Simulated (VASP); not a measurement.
# RhN (Imm2) in VASP: single point with PBE

Aim: the single point of RhN with PBE.

Program: VASP 6.6.1. These are calculated values, not measurements. Logs are shortened: lines on timing, memory, paths and dates and some standing lists are left out, and cuts for length are marked.

**1. The cell of the first run**

The structure is orthorhombic, space group Imm2 (No. 44). Conventional cell: a = 3.252 Å, b = 3.252 Å, c = 4.599 Å, α = 90.00°, β = 90.00°, γ = 90.00°. Within 2.6 Å of Rh (site symmetry mm2) lie 4 N at 1.98 to 2.00 Å. N (site symmetry mm2) has 4 Rh at 1.98 to 2.00 Å within 2.6 Å.

**2. Single point, PBE (atom 2 (N) moved 0.02 Å along x)**

The input, INCAR:

```
SYSTEM = RhN
PREC = Accurate ; ENCUT = 520
EDIFF = 1E-7 ; ISMEAR = 0
SIGMA = 0.05 ; LREAL = .FALSE.
LASPH = .TRUE. ; NELM = 100
ALGO = Normal ; ISIF = 2
LWAVE = .FALSE. ; LCHARG = .FALSE.
GGA = PE ; NBANDS = 17
```

The input, KPOINTS:

```
regular mesh
0
G
  12 12 12
  0 0 0
```

The input, POSCAR:

```
RhN
1.0
    0.0000000000      2.2995982485      2.2995982485
    2.2995982485      0.0000000000      2.2995982485
    2.2995982485      2.2995982485      0.0000000000
Rh N
1 1
Direct
    0.0000000000      0.0000000000      0.0000000000
    0.2456514143      0.2543485857      0.2543485857
```

Potentials or basis: VASP PAW PBE potentials, release 64 (Rh_pv, N).

Run with:

```
cat potpaw_PBE.64/Rh_pv/POTCAR potpaw_PBE.64/N/POTCAR > POTCAR
mpirun -np 1 vasp_std > vasp.out
```

OUTCAR:

```text
SYSTEM = RhN
   PREC = Accurate
   ENCUT = 520
   EDIFF = 1E-7
   ISMEAR = 0
   LREAL = .FALSE.
   LASPH = .TRUE.
   NELM = 100
   ISIF = 2
   GGA = PE

 ion  position               nearest neighbor table
   1  0.000  0.000  0.000-   2 1.98   2 1.98   2 2.00   2 2.00
   2  0.246  0.254  0.254-   1 1.98   1 1.98   1 2.00   1 2.00

  LATTYP: Found a face centered cubic cell.
 ALAT       =     4.5991964970

  Lattice vectors:

 A1 = (   0.0000000000,   2.2995982485,   2.2995982485)
 A2 = (   2.2995982485,   0.0000000000,   2.2995982485)
 A3 = (   2.2995982485,   2.2995982485,   0.0000000000)

Analysis of symmetry for initial positions (statically):
=====================================================================
 Subroutine PRICEL returns:
 Original cell was already a primitive cell.

 Routine SETGRP: Setting up the symmetry group for a
 face centered cubic supercell.

 Subroutine GETGRP returns: Found  4 space group operations
 (whereof  4 operations were pure point group operations)
 out of a pool of 48 trial point group operations.

The static configuration has the point symmetry C_2v.

Analysis of symmetry for dynamics (positions and initial velocities):
=====================================================================
 Subroutine PRICEL returns:
 Original cell was already a primitive cell.

 Routine SETGRP: Setting up the symmetry group for a
 face centered cubic supercell.

 Subroutine GETGRP returns: Found  4 space group operations
 (whereof  4 operations were pure point group operations)
 out of a pool of 48 trial point group operations.

The dynamic configuration has the point symmetry C_2v.

 Subroutine INISYM returns: Found  4 space group operations
 (whereof  4 operations are pure point group operations),
 and found     1 'primitive' translations

----------------------------------------------------------------------------------------

                                     Primitive cell

  volume of cell :      24.3213

  direct lattice vectors                    reciprocal lattice vectors
     0.000000000  2.299598249  2.299598249    -0.217429284  0.217429284  0.217429284
     2.299598249  0.000000000  2.299598249     0.217429284 -0.217429284  0.217429284
     2.299598249  2.299598249  0.000000000     0.217429284  0.217429284 -0.217429284

  length of vectors
     3.252123031  3.252123031  3.252123031     0.376598566  0.376598566  0.376598566

  position of ions in fractional coordinates (direct lattice)
     0.000000000  0.000000000  0.000000000
     0.245651414  0.254348586  0.254348586

  ion indices of the primitive-cell ions
   primitive index   ion index
                 1           1
                 2           2

----------------------------------------------------------------------------------------

 KPOINTS: regular mesh

Automatic generation of k-mesh.
 Grid dimensions read from file:
 generate k-points for:   12   12   12

 Generating k-lattice:

  Cartesian coordinates                     Fractional coordinates (reciprocal lattice)
    -0.018119107  0.018119107  0.018119107     0.083333333  0.000000000  0.000000000
     0.018119107 -0.018119107  0.018119107     0.000000000  0.083333333  0.000000000
     0.018119107  0.018119107 -0.018119107     0.000000000  0.000000000  0.083333333

  Length of vectors
     0.031383214  0.031383214  0.031383214

  Shift w.r.t. Gamma in fractional coordinates (k-lattice)
     0.000000000  0.000000000  0.000000000

 Subroutine IBZKPT returns following result:
 ===========================================

 Found    280 irreducible k-points:

 Following reciprocal coordinates:
            Coordinates               Weight
  0.000000  0.000000  0.000000      1.000000
  0.083333  0.000000  0.000000      4.000000
  0.000000  0.083333  0.000000      4.000000
  0.166667  0.000000  0.000000      4.000000
  0.000000  0.166667  0.000000      4.000000
  0.250000  0.000000  0.000000      4.000000
[... 16 lines left out ...]
  0.166667 -0.083333 -0.083333      4.000000
  0.333333  0.083333  0.000000      8.000000
 [... further k-points ...]
   k-points           NKPTS =    280   k-points in BZ     NKDIM =    280   number of bands    NBANDS=     17
   number of dos      NEDOS =    301   number of ions     NIONS =      2
   total plane-waves  NPLWV =  13824
   dimension x,y,z NGX =    24 NGY =   24 NGZ =   24
   dimension x,y,z NGXF=    48 NGYF=   48 NGZF=   48
   ions per type =               1   1
   NGX,Y,Z   is equivalent  to a cutoff of  12.27, 12.27, 12.27 a.u.
   NGXF,Y,Z  is equivalent  to a cutoff of  24.54, 24.54, 24.54 a.u.
 SYSTEM =  RhN
   PREC   = accura    normal or accurate (medium, high low for compatibility)
   ISTART =      0    job   : 0-new  1-cont  2-samecut
   ICHARG =      2    charge: 1-file 2-atom 10-const
   ISPIN  =      1    spin polarized calculation?
   LNONCOLLINEAR =      F non collinear calculations
   LSORBIT =      F    spin-orbit coupling
   LASPH  =      T    aspherical Exc in radial PAW
   ENCUT  =  520.0 eV  38.22 Ry    6.18 a.u.   6.05  6.05  6.05*2*pi/ulx,y,z
   NELM   =    100;   NELMIN=  2; NELMDL= -5     # of ELM steps
   EDIFF  = 0.1E-06   stopping-criterion for ELM
   LREAL  =      F    real-space projection
   EDIFFG = 0.1E-05   stopping-criterion for IOM
   NSW    =      0    number of steps for IOM
   IBRION =     -1    ionic relax: 0-MD 1-quasi-New 2-CG
   NFREE  =      0    steps in history (QN), initial steepest desc. (CG)
   ISIF   =      2    stress and relaxation
   ISYM   =      2    0-nonsym 1-usesym 2-fastsym
   POTIM  = 0.5000    time-step for ionic-motion
   TEBEG  =    0.0;   TEEND  =   0.0 temperature during run
   PSTRESS=    0.0 pullay stress
   NELECT =      20.0000    total number of electrons
   NUPDOWN=      -1.0000    fix difference up-down
   EMIN   =  10.00;   EMAX   =-10.00  energy-range for DOS
   EFERMI =   0.00;   METHOD = LEGACY
   ISMEAR =     0;   SIGMA  =   0.05  broadening in eV -4-tet -1-fermi 0-gaus
   EFERMI_NEDOS =   21; number of points for ismear=-14 and -15
   IALGO  =     38    algorithm
   IMIX   =      4    mixing-type and parameters
     AMIX     =   0.40;   BMIX     =  1.00
     AMIX_MAG =   1.60;   BMIX_MAG =  1.00
  volume/ion in A,a.u.               =      12.16        82.06
  Fermi-wavevector in a.u.,A,eV,Ry     =   1.533756  2.898378 32.006435  2.352407
  Thomas-Fermi vector in A             =   2.640779
   LORBIT       =      0    0 simple, 1 ext, 2 COOP (PROOUT), +10 PAW based schemes
   GGA     = PE    functional components
   LHFCALC =     F    Hartree Fock is set to
   AEXX    =    0.0000 exact exchange contribution
   IVDW    =     0    specifies the selected vdW correction
   LEPSILON=     F    determine dielectric tensor
   LRPA    =     F    only Hartree local field effects (RPA)
 non-spin polarized calculation
 Gauss-broadening in eV      SIGMA  =   0.05
  energy-cutoff  :      520.00
  volume of cell :       24.32
 maximum number of plane-waves:       664
   NGX = 13   NGY = 13   NGZ = 13

 number of electron      20.0000002 magnetization

 Free energy of the ion-electron system (eV)
  ---------------------------------------------------
  ext. energy  EPLUGINS =         0.00000000
  ---------------------------------------------------
  free energy    TOTEN  =       -14.65525062 eV

  energy without entropy =      -14.65330337  energy(sigma->0) =      -14.65427700

 E-fermi :   8.6969     XC(G=0): -12.2691

 val. band max:        8.6953634381   @ k =   0.0000   0.4167   0.4167
 cond. band min:       8.6995258852   @ k =  -0.4167   0.3333   0.1667
 fundamental gap:      0.0041624471
 Fermi energy:         8.6968989204

 k-point     1 :       0.0000    0.0000    0.0000
  band No.  band energies     occupation
      1     -38.7934      2.00000
      2     -38.7677      2.00000
      3     -38.7440      2.00000
      4      -8.0379      2.00000
      5       1.5285      2.00000
      6       1.5850      2.00000
[... 9 lines left out ...]
     16      22.9244      0.00000
     17      27.0386      0.00000

 k-point     2 :       0.0833    0.0000    0.0000
  band No.  band energies     occupation
      1     -38.7946      2.00000
      2     -38.7716      2.00000
      3     -38.7492      2.00000
      4      -7.9742      2.00000
      5       1.5652      2.00000
      6       1.5797      2.00000
[... 9 lines left out ...]
     16      23.0136      0.00000
     17      27.2460      0.00000

 k-point     3 :       0.0000    0.0833    0.0000
  band No.  band energies     occupation
      1     -38.7996      2.00000
      2     -38.7708      2.00000
      3     -38.7452      2.00000
      4      -7.9729      2.00000
      5       1.4938      2.00000
      6       1.6267      2.00000
[... 9 lines left out ...]
     16      23.0313      0.00000
     17      27.2161      0.00000

 k-point     4 :       0.1667    0.0000    0.0000
  band No.  band energies     occupation
      1     -38.7979      2.00000
      2     -38.7870      2.00000
      3     -38.7586      2.00000
      4      -7.8023      2.00000
      5       1.4870      2.00000
      6       1.7151      2.00000
[... 9 lines left out ...]
     16      23.2838      0.00000
     17      27.3825      0.00000
[... 343 lines left out ...]
      1     -38.8399      2.00000
      2     -38.7826      2.00000
      3     -38.7543      2.00000
      4      -7.5987      2.00000
      5       1.3537      2.00000
      6       1.9797      2.00000
[... 9 lines left out ...]
     16      23.4240      0.00000
     17      26.5553      0.00000

 k-point    23 :       0.1667   -0.0833   -0.0833
  band No.  band energies     occupation
      1     -38.8103      2.00000
      2     -38.8049      2.00000
      3     -38.7610      2.00000
      4      -7.6059      2.00000
      5       1.3799      2.00000
      6       1.9287      2.00000
[... 9 lines left out ...]
     16      23.4338      0.00000
     17      26.5151      0.00000

 k-point    24 :       0.3333    0.0833    0.0000
  band No.  band energies     occupation
      1     -38.8329      2.00000
      2     -38.8068      2.00000
      3     -38.7744      2.00000
      4      -7.3857      2.00000
      5       1.5478      2.00000
      6       2.0508      2.00000
[... 9 lines left out ...]
     16      23.4224      0.00000
     17      27.1774      0.00000

 [... further k-points ...]
[... 5 lines left out ...]
  --------------------------------------------------------------------------------------
  -------------------------------------------------------------------------------------
  Total        0.0099424      0.0056743      0.0056743      0.0000000     -0.1703411      0.0000000
  in kB        0.6549642      0.3737978      0.3737978      0.0000000    -11.2213240      0.0000000
  external PRESSURE =       0.4675199 kB  Pullay stress =       0.0000000 kB

 VOLUME and BASIS-vectors are now :
 -----------------------------------------------------------------------------
  energy-cutoff  :      520.00
  volume of cell :       24.32
      direct lattice vectors                 reciprocal lattice vectors
     0.000000000  2.299598249  2.299598249    -0.217429284  0.217429284  0.217429284
     2.299598249  0.000000000  2.299598249     0.217429284 -0.217429284  0.217429284
     2.299598249  2.299598249  0.000000000     0.217429284  0.217429284 -0.217429284

 POSITION                                       TOTAL-FORCE (eV/Angst)
 -----------------------------------------------------------------------------------
      0.00000      0.00000      0.00000         0.214782      0.000000      0.000000
      1.16980      1.14980      1.14980        -0.214782     -0.000000     -0.000000
 -----------------------------------------------------------------------------------
    total drift:                                0.000192     -0.000000     -0.000000

  FREE ENERGIE OF THE ION-ELECTRON SYSTEM (eV)
  ---------------------------------------------------
  free  energy   TOTEN  =       -14.6552506208 eV

  energy  without entropy=      -14.6533033747  energy(sigma->0) =      -14.65427700
```

It took 47 s on 1 thread of AMD EPYC 9R45 (Zen 5), shared host; peak memory 0.2 GiB.

Results:

- Free energy: -14.6553 eV
- Pressure: 0.0 GPa
- Largest force: 0.215 eV/Å
- Band gap on the k mesh: zero (bands 10 and 11 overlap by 2.92 eV)

Forces on the atoms (eV/Å):
```
Rh   0.215  0.000  0.000
N   -0.215  0.000  0.000
```

Stress tensor (GPa, compression positive):
```
 0.07  0.00  0.00
 0.00  0.04 -1.12
 0.00 -1.12  0.04
```

Caveat: the cell differs from its parent crystal (atom 2 (N) moved 0.02 Å along x).
